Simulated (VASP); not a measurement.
# Si2Sn (F-43m) in VASP: relaxation of cell and atoms with PBE

Aim: the relaxation of cell and atoms of Si2Sn with PBE.

All numbers are computed with VASP 6.6.1; they aren't measurements. Logs are shortened: lines on timing, memory, paths and dates and some standing lists are left out, and cuts for length are marked.

## 1. The cell of the first run

Symmetry: F-43m, No. 216, cubic system. The conventional cell has a = 6.145 Å, b = 6.145 Å, c = 6.145 Å, α = 90.00°, β = 90.00°, γ = 90.00°. Within 3.5 Å of Si (site symmetry -43m) lie 4 Si at 2.66 Å and 4 Sn at 2.66 Å. Within 3.5 Å of Si (site symmetry -43m) lie 4 Si at 2.66 Å and 6 Sn at 3.07 Å. Within 3.5 Å of Sn (site symmetry -43m) lie 10 Si at 2.66 to 3.07 Å.

The cell was generated, and may not be a known phase.

## 2. Relaxation of cell and atoms, PBE

Input file INCAR:

```
  PREC = Accurate
  ENCUT = 500
  EDIFF = 1E-7
  ISMEAR = 0
  SIGMA = 0.2
  LREAL = F
  LASPH = T
  NELM = 120
  ALGO = Normal
  ISIF = 3
  LWAVE = F
  LCHARG = F
  GGA = PE
  IBRION = 2
  NSW = 36
  EDIFFG = -0.08
  GGA_COMPAT = F
  NELMIN = 4
```

Input file KPOINTS:

```
Automatic mesh
0
Gamma
  6 6 6
```

Input file POSCAR:

```
Si2Sn
1.0
    0.0000000000      3.0722705200      3.0722705200
    3.0722705200      0.0000000000      3.0722705200
    3.0722705200      3.0722705200      0.0000000000
Si Sn
2 1
Direct
    0.0000000000      0.0000000000      0.0000000000
    0.7500000000      0.7500000000      0.7500000000
    0.2500000000      0.2500000000      0.2500000000
```

Potentials or basis: VASP PAW PBE potentials, release 64 (Si, Sn_d).

Started as:

```
$ cat potpaw_PBE.64/Si/POTCAR potpaw_PBE.64/Sn_d/POTCAR > POTCAR
$ mpirun -np 1 vasp_std > vasp.out
```

OUTCAR:

```text
PREC = Accurate
   ENCUT = 500
   EDIFF = 1E-7
   ISMEAR = 0
   LREAL = F
   LASPH = T
   NELM = 120
   ISIF = 3
   GGA = PE
   IBRION = 2
   NSW = 36
   EDIFFG = -0.08
   NELMIN = 4

 ion  position               nearest neighbor table
   1  0.000  0.000  0.000-   2 2.66   2 2.66   2 2.66   2 2.66   3 2.66   3 2.66   3 2.66   3 2.66

   2  0.750  0.750  0.750-   1 2.66   1 2.66   1 2.66   1 2.66   3 3.07   3 3.07   3 3.07   3 3.07
                             3 3.07   3 3.07
   3  0.250  0.250  0.250-   1 2.66   1 2.66   1 2.66   1 2.66   2 3.07   2 3.07   2 3.07   2 3.07
                             2 3.07   2 3.07

  LATTYP: Found a face centered cubic cell.
 ALAT       =     6.1445410400

  Lattice vectors:

 A1 = (   0.0000000000,   3.0722705200,   3.0722705200)
 A2 = (   3.0722705200,   0.0000000000,   3.0722705200)
 A3 = (   3.0722705200,   3.0722705200,   0.0000000000)

Analysis of symmetry for initial positions (statically):
=====================================================================
 Subroutine PRICEL returns:
 Original cell was already a primitive cell.

 Routine SETGRP: Setting up the symmetry group for a
 face centered cubic supercell.

 Subroutine GETGRP returns: Found 24 space group operations
 (whereof 24 operations were pure point group operations)
 out of a pool of 48 trial point group operations.

The static configuration has the point symmetry T_d .

Analysis of symmetry for dynamics (positions and initial velocities):
=====================================================================
 Subroutine PRICEL returns:
 Original cell was already a primitive cell.

 Routine SETGRP: Setting up the symmetry group for a
 face centered cubic supercell.

 Subroutine GETGRP returns: Found 24 space group operations
 (whereof 24 operations were pure point group operations)
 out of a pool of 48 trial point group operations.

The dynamic configuration has the point symmetry T_d .

 Subroutine INISYM returns: Found 24 space group operations
 (whereof 24 operations are pure point group operations),
 and found     1 'primitive' translations

----------------------------------------------------------------------------------------

                                     Primitive cell

  volume of cell :      57.9974

  direct lattice vectors                    reciprocal lattice vectors
     0.000000000  3.072270520  3.072270520    -0.162746085  0.162746085  0.162746085
     3.072270520  0.000000000  3.072270520     0.162746085 -0.162746085  0.162746085
     3.072270520  3.072270520  0.000000000     0.162746085  0.162746085 -0.162746085

  length of vectors
[... 71 lines left out ...]
   LSORBIT =      F    spin-orbit coupling
   LASPH  =      T    aspherical Exc in radial PAW
   ENCUT  =  500.0 eV  36.75 Ry    6.06 a.u.   7.92  7.92  7.92*2*pi/ulx,y,z
   NELM   =    120;   NELMIN=  4; NELMDL= -5     # of ELM steps
   EDIFF  = 0.1E-06   stopping-criterion for ELM
   LREAL  =      F    real-space projection
   EDIFFG = -.8E-01   stopping-criterion for IOM
   NSW    =     36    number of steps for IOM
   IBRION =      2    ionic relax: 0-MD 1-quasi-New 2-CG
   NFREE  =      1    steps in history (QN), initial steepest desc. (CG)
   ISIF   =      3    stress and relaxation
   ISYM   =      2    0-nonsym 1-usesym 2-fastsym
   POTIM  = 0.5000    time-step for ionic-motion
   TEBEG  =    0.0;   TEEND  =   0.0 temperature during run
   PSTRESS=    0.0 pullay stress
   NELECT =      22.0000    total number of electrons
   NUPDOWN=      -1.0000    fix difference up-down
   EMIN   =  10.00;   EMAX   =-10.00  energy-range for DOS
   EFERMI =   0.00;   METHOD = LEGACY
   ISMEAR =     0;   SIGMA  =   0.20  broadening in eV -4-tet -1-fermi 0-gaus
   EFERMI_NEDOS =   21; number of points for ismear=-14 and -15
   IALGO  =     38    algorithm
   IMIX   =      4    mixing-type and parameters
     AMIX     =   0.40;   BMIX     =  1.00
     AMIX_MAG =   1.60;   BMIX_MAG =  1.00
  volume/ion in A,a.u.               =      19.33       130.46
  Fermi-wavevector in a.u.,A,eV,Ry     =   1.185076  2.239469 19.108098  1.404406
  Thomas-Fermi vector in A             =   2.321277
   LORBIT       =      0    0 simple, 1 ext, 2 COOP (PROOUT), +10 PAW based schemes
   GGA     = PE    functional components
   LHFCALC =     F    Hartree Fock is set to
   AEXX    =    0.0000 exact exchange contribution
   IVDW    =     0    specifies the selected vdW correction
   LEPSILON=     F    determine dielectric tensor
   LRPA    =     F    only Hartree local field effects (RPA)
 conjugate gradient relaxation of ions
 non-spin polarized calculation
 Gauss-broadening in eV      SIGMA  =   0.20
  energy-cutoff  :      500.00
  volume of cell :       58.00
 maximum number of plane-waves:      1488
   NGX = 15   NGY = 15   NGZ = 15

--------------------------------------- Ionic step        1  -------------------------------------------

 number of electron      21.9999992 magnetization

 Free energy of the ion-electron system (eV)
  ---------------------------------------------------
  ext. energy  EPLUGINS =         0.00000000
  ---------------------------------------------------
  free energy    TOTEN  =       -12.84304355 eV

  energy without entropy =      -12.79814872  energy(sigma->0) =      -12.82059613

 E-fermi :   8.6123     XC(G=0): -10.5215

 val. band max:        8.4348914116   @ k =   0.5000   0.3333   0.1667
 cond. band min:       8.6173813733   @ k =   0.1667   0.0000   0.0000
 fundamental gap:      0.1824899617
 Fermi energy:         8.6122856888

 k-point     1 :       0.0000    0.0000    0.0000
  band No.  band energies     occupation
      1     -12.8289      2.00000
      2     -12.8289      2.00000
      3     -12.8289      2.00000
      4     -12.7935      2.00000
      5     -12.7935      2.00000
      6      -4.3587      2.00000
      7       6.1701      2.00000
      8       6.8958      2.00000
      9       6.8958      2.00000
     10       6.8958      2.00000
     11       7.4732      2.00000
     12       7.4732      2.00000
     13       7.4732      2.00000
     14       8.1504      1.99891
[... 342 lines left out ...]
--------------------------------------- Ionic step        3  -------------------------------------------

 number of electron      21.9999987 magnetization

 Free energy of the ion-electron system (eV)
  ---------------------------------------------------
  ext. energy  EPLUGINS =         0.00000000
  ---------------------------------------------------
  free energy    TOTEN  =       -13.05178156 eV

  energy without entropy =      -13.02063773  energy(sigma->0) =      -13.03620965

 E-fermi :   7.0730     XC(G=0):  -9.9723

 val. band max:        7.0431995171   @ k =   0.3333   0.1667   0.0000
 cond. band min:       7.2733818730   @ k =  -0.3333   0.5000   0.1667
 fundamental gap:      0.2301823560
 Fermi energy:         7.0729901195

 k-point     1 :       0.0000    0.0000    0.0000
  band No.  band energies     occupation
      1     -14.2395      2.00000
      2     -14.2395      2.00000
      3     -14.2395      2.00000
      4     -14.2158      2.00000
      5     -14.2158      2.00000
      6      -4.8499      2.00000
      7       4.0259      2.00000
      8       5.7065      2.00000
      9       5.7065      2.00000
     10       5.7065      2.00000
     11       5.8757      2.00000
     12       6.1607      2.00000
     13       6.1607      2.00000
     14       6.1607      2.00000
[... 299 lines left out ...]
  FREE ENERGIE OF THE ION-ELECTRON SYSTEM (eV)
  ---------------------------------------------------
  free  energy   TOTEN  =       -13.0517815600 eV

  energy  without entropy=      -13.0206377302  energy(sigma->0) =      -13.03620965

 reached required accuracy - stopping structural energy minimisation
```

Wall time 30 s (1 thread of Intel Xeon 8481C, shared host); peak memory 0.18 GiB.

Results:

```
Free energy                           : -13.0518 eV
Relaxed volume                        : 21.95 Å³/atom
Relaxed cell                          : a = 4.533 Å, b = 4.533 Å, c = 4.533 Å, α = 60.00°, β = 60.00°, γ = 60.00°
Space group after relaxing (to 0.1 Å) : F-43m (No. 216)
Energy gained by relaxing             : 69.6 meV/atom
Ionic steps                           : 3
Pressure after relaxing               : 0.0 GPa
Band gap on the k mesh                : zero (bands 11 and 12 overlap by 2.06 eV)
```

The path:
| step | energy change (eV) | largest force (eV/Å) | pressure (GPa) | volume (Å³) |
| --- | --- | --- | --- | --- |
| 1 | 0.0000 | 0.0000 | 9.33 | 58.00 |
| 2 | -0.1974 | 0.0000 | -1.68 | 67.96 |
| 3 | -0.2087 | 0.0000 | 0.01 | 65.86 |

Final structure:
```xyz
3
Lattice="0.0000 3.2052 3.2052 3.2052 0.0000 3.2052 3.2052 3.2052 0.0000" Properties=species:S:1:pos:R:3 pbc="T T T"
Si    0.0000    0.0000    0.0000
Si    4.8078    4.8078    4.8078
Sn    1.6026    1.6026    1.6026
```

Caveat: spin-orbit coupling is left out, which moves the levels of the heavy elements.

The gap in the log of VASP goes by the Fermi energy; the results here count the filled bands.